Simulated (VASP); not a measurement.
# Y (Pm-3m) in VASP: single point with PBEsol

Aim: the single point of Y with PBEsol.

Everything below comes from runs of VASP 6.6.1. Logs are shortened: lines on timing, memory, paths and dates and some standing lists are left out, and cuts for length are marked.

### 1 The cell of the first run

The structure is cubic, space group Pm-3m (No. 221). The conventional cell has a = 3.187 Å, b = 3.187 Å, c = 3.187 Å, α = 90.00°, β = 90.00°, γ = 90.00°. Within 4.2 Å of Y (site symmetry m-3m) lie 6 Y at 3.19 Å.

This isn't the form of Y at room conditions, which is hcp.

### 2 Single point, PBEsol

File INCAR:

```
SYSTEM = Y
PREC     = Accurate       ! precision mode
ENCUT    = 500            ! plane-wave cutoff, eV
EDIFF    = 1E-6           ! SCF threshold, eV
ISMEAR   = -1             ! smearing method
SIGMA    = 0.05           ! smearing width, eV
LREAL    = .FALSE.        ! projectors in reciprocal space
LASPH    = .TRUE.         ! aspherical terms in the spheres
NELM     = 120            ! most SCF steps
ALGO     = Normal         ! electronic algorithm
ISIF     = 2              ! what is computed and relaxed
LWAVE    = .FALSE.        ! write WAVECAR
LCHARG   = .FALSE.        ! write CHGCAR
GGA      = PS             ! functional
NBANDS   = 12             ! bands
GGA_COMPAT= .FALSE.
```

File KPOINTS:

```
Automatic mesh
0
G
  8 8 8
  0 0 0
```

File POSCAR:

```
Y
1.0
    3.1868276704      0.0000000000      0.0000000000
    0.0000000000      3.1868276704      0.0000000000
    0.0000000000      0.0000000000      3.1868276704
Y
1
Direct
    0.0000000000      0.0000000000      0.0000000000
```

Potentials or basis: VASP PAW PBE potentials, release 64 (Y_sv).

Launch:

```console
cat potpaw_PBE.64/Y_sv/POTCAR > POTCAR
mpirun -np 1 vasp_std > vasp.out
```

OUTCAR:

```text
SYSTEM = Y
   PREC = Accurate
   ENCUT = 500
   EDIFF = 1E-6
   ISMEAR = -1
   LREAL = .FALSE.
   LASPH = .TRUE.
   NELM = 120
   ISIF = 2
   GGA = PS

 ion  position               nearest neighbor table
   1  0.000  0.000  0.000-

  LATTYP: Found a simple cubic cell.
 ALAT       =     3.1868276704

  Lattice vectors:

 A1 = (   3.1868276704,   0.0000000000,   0.0000000000)
 A2 = (   0.0000000000,   3.1868276704,   0.0000000000)
 A3 = (   0.0000000000,   0.0000000000,   3.1868276704)

Analysis of symmetry for initial positions (statically):
=====================================================================
 Subroutine PRICEL returns:
 Original cell was already a primitive cell.

 Routine SETGRP: Setting up the symmetry group for a
 simple cubic supercell.

 Subroutine GETGRP returns: Found 48 space group operations
 (whereof 48 operations were pure point group operations)
 out of a pool of 48 trial point group operations.

The static configuration has the point symmetry O_h .

Analysis of symmetry for dynamics (positions and initial velocities):
=====================================================================
 Subroutine PRICEL returns:
 Original cell was already a primitive cell.

 Routine SETGRP: Setting up the symmetry group for a
 simple cubic supercell.

 Subroutine GETGRP returns: Found 48 space group operations
 (whereof 48 operations were pure point group operations)
 out of a pool of 48 trial point group operations.

The dynamic configuration has the point symmetry O_h .

 Subroutine INISYM returns: Found 48 space group operations
 (whereof 48 operations are pure point group operations),
 and found     1 'primitive' translations

----------------------------------------------------------------------------------------

                                     Primitive cell

  volume of cell :      32.3650

  direct lattice vectors                    reciprocal lattice vectors
     3.186827670  0.000000000  0.000000000     0.313791677  0.000000000  0.000000000
     0.000000000  3.186827670  0.000000000     0.000000000  0.313791677  0.000000000
     0.000000000  0.000000000  3.186827670     0.000000000  0.000000000  0.313791677

  length of vectors
     3.186827670  3.186827670  3.186827670     0.313791677  0.313791677  0.313791677

  position of ions in fractional coordinates (direct lattice)
[... 76 lines left out ...]
   NELM   =    120;   NELMIN=  2; NELMDL= -5     # of ELM steps
   EDIFF  = 0.1E-05   stopping-criterion for ELM
   LREAL  =      F    real-space projection
   EDIFFG = 0.1E-04   stopping-criterion for IOM
   NSW    =      0    number of steps for IOM
   IBRION =     -1    ionic relax: 0-MD 1-quasi-New 2-CG
   NFREE  =      0    steps in history (QN), initial steepest desc. (CG)
   ISIF   =      2    stress and relaxation
   ISYM   =      2    0-nonsym 1-usesym 2-fastsym
   POTIM  = 0.5000    time-step for ionic-motion
   TEBEG  =    0.0;   TEEND  =   0.0 temperature during run
   PSTRESS=    0.0 pullay stress
   NELECT =      11.0000    total number of electrons
   NUPDOWN=      -1.0000    fix difference up-down
   EMIN   =  10.00;   EMAX   =-10.00  energy-range for DOS
   EFERMI =   0.00;   METHOD = LEGACY
   ISMEAR =    -1;   SIGMA  =   0.05  broadening in eV -4-tet -1-fermi 0-gaus
   EFERMI_NEDOS =   21; number of points for ismear=-14 and -15
   IALGO  =     38    algorithm
   IMIX   =      4    mixing-type and parameters
     AMIX     =   0.40;   BMIX     =  1.00
     AMIX_MAG =   1.60;   BMIX_MAG =  1.00
  volume/ion in A,a.u.               =      32.37       218.41
  Fermi-wavevector in a.u.,A,eV,Ry     =   1.142476  2.158967 17.759029  1.305252
  Thomas-Fermi vector in A             =   2.279174
   LORBIT       =      0    0 simple, 1 ext, 2 COOP (PROOUT), +10 PAW based schemes
   GGA     = PS    functional components
   LHFCALC =     F    Hartree Fock is set to
   AEXX    =    0.0000 exact exchange contribution
   IVDW    =     0    specifies the selected vdW correction
   LEPSILON=     F    determine dielectric tensor
   LRPA    =     F    only Hartree local field effects (RPA)
 non-spin polarized calculation
  energy-cutoff  :      500.00
  volume of cell :       32.37
 maximum number of plane-waves:       840
 NGX is ok and might be reduce to    24

 number of electron      11.0000003 magnetization

 Free energy of the ion-electron system (eV)
  ---------------------------------------------------
  ext. energy  EPLUGINS =         0.00000000
  ---------------------------------------------------
  free energy    TOTEN  =        -6.04235886 eV

  energy without entropy =       -6.02604015  energy(sigma->0) =       -6.03419951

 E-fermi :   2.9518     XC(G=0):  -9.5385

 val. band max:        2.9497791823   @ k =   0.2500   0.2500   0.0000
 cond. band min:       3.0017076546   @ k =   0.5000   0.0000   0.0000
 fundamental gap:      0.0519284723
 Fermi energy:         2.9518394398

 k-point     1 :       0.0000    0.0000    0.0000
  band No.  band energies     occupation
      1     -39.8283      2.00000
      2     -19.4176      2.00000
      3     -19.4176      2.00000
      4     -19.4176      2.00000
      5      -1.6392      2.00000
      6       2.2388      2.00000
      7       2.2388      2.00000
      8       8.5665      0.00000
      9       8.5665      0.00000
     10       8.5665      0.00000
     11      13.5697      0.00000
     12      13.5697      0.00000
[... 331 lines left out ...]
 k-point    24 :       0.5000    0.3750    0.1250
  band No.  band energies     occupation
      1     -39.6527      2.00000
      2     -20.1686      2.00000
      3     -20.0360      2.00000
      4     -19.3963      2.00000
      5       1.3076      2.00000
      6       3.4218      0.00017
      7       4.8004      0.00000
      8       5.1270      0.00000
      9       7.2621      0.00000
     10       8.2360      0.00000
     11      10.8362      0.00000
     12      13.4162      0.00000

 [... further k-points ...]
[... 5 lines left out ...]
  --------------------------------------------------------------------------------------
  -------------------------------------------------------------------------------------
  Total       -0.0177235     -0.0177235     -0.0177235      0.0000000      0.0000000      0.0000000
  in kB       -0.8773753     -0.8773753     -0.8773753      0.0000000      0.0000000      0.0000000
  external PRESSURE =      -0.8773753 kB  Pullay stress =       0.0000000 kB

 VOLUME and BASIS-vectors are now :
 -----------------------------------------------------------------------------
  energy-cutoff  :      500.00
  volume of cell :       32.37
      direct lattice vectors                 reciprocal lattice vectors
     3.186827670  0.000000000  0.000000000     0.313791677  0.000000000  0.000000000
     0.000000000  3.186827670  0.000000000     0.000000000  0.313791677  0.000000000
     0.000000000  0.000000000  3.186827670     0.000000000  0.000000000  0.313791677

 POSITION                                       TOTAL-FORCE (eV/Angst)
 -----------------------------------------------------------------------------------
      0.00000      0.00000      0.00000         0.000000      0.000000      0.000000
 -----------------------------------------------------------------------------------
    total drift:                                0.000000      0.000000      0.000000

  FREE ENERGIE OF THE ION-ELECTRON SYSTEM (eV)
  ---------------------------------------------------
  free  energy   TOTEN  =        -6.0423588634 eV

  energy  without entropy=       -6.0260401476  energy(sigma->0) =       -6.03419951
```

Run time: 5.9 s. Hardware: 1 thread of Intel Xeon 8481C, shared host; peak memory 0.15 GiB.

Results:

- Free energy: -6.0424 eV
- Pressure: -0.1 GPa
- Band gap on the k mesh: zero (an odd number of electrons rules out a gap without spin polarisation)

Levels at points of the mesh, in eV from the Fermi level:
| k point | band 2 | band 3 | band 4 | band 5 | band 6 | band 7 | band 8 | band 9 | band 10 | band 11 |
| --- | --- | --- | --- | --- | --- | --- | --- | --- | --- | --- |
| (0.00, 0.00, 0.00) | -22.37 | -22.37 | -22.37 | -4.59 | -0.71 | -0.71 | 5.61 | 5.61 | 5.61 | 10.62 |
| (0.50, 0.00, 0.00) | -23.25 | -22.29 | -22.29 | -1.77 | 0.05 | 0.13 | 2.90 | 2.90 | 5.90 | 8.25 |
| (0.50, 0.50, 0.00) | -23.12 | -23.12 | -22.21 | -2.04 | 0.18 | 3.50 | 3.50 | 3.88 | 3.88 | 7.30 |
| (0.50, 0.50, 0.50) | -23.00 | -23.00 | -23.00 | -0.69 | -0.69 | -0.69 | 5.65 | 7.49 | 7.49 | 8.44 |

Caveat: the PAW data sets were made with another functional, which shifts forces and pressure a little.

The gap in the log of VASP goes by the Fermi energy; the results here count the filled bands.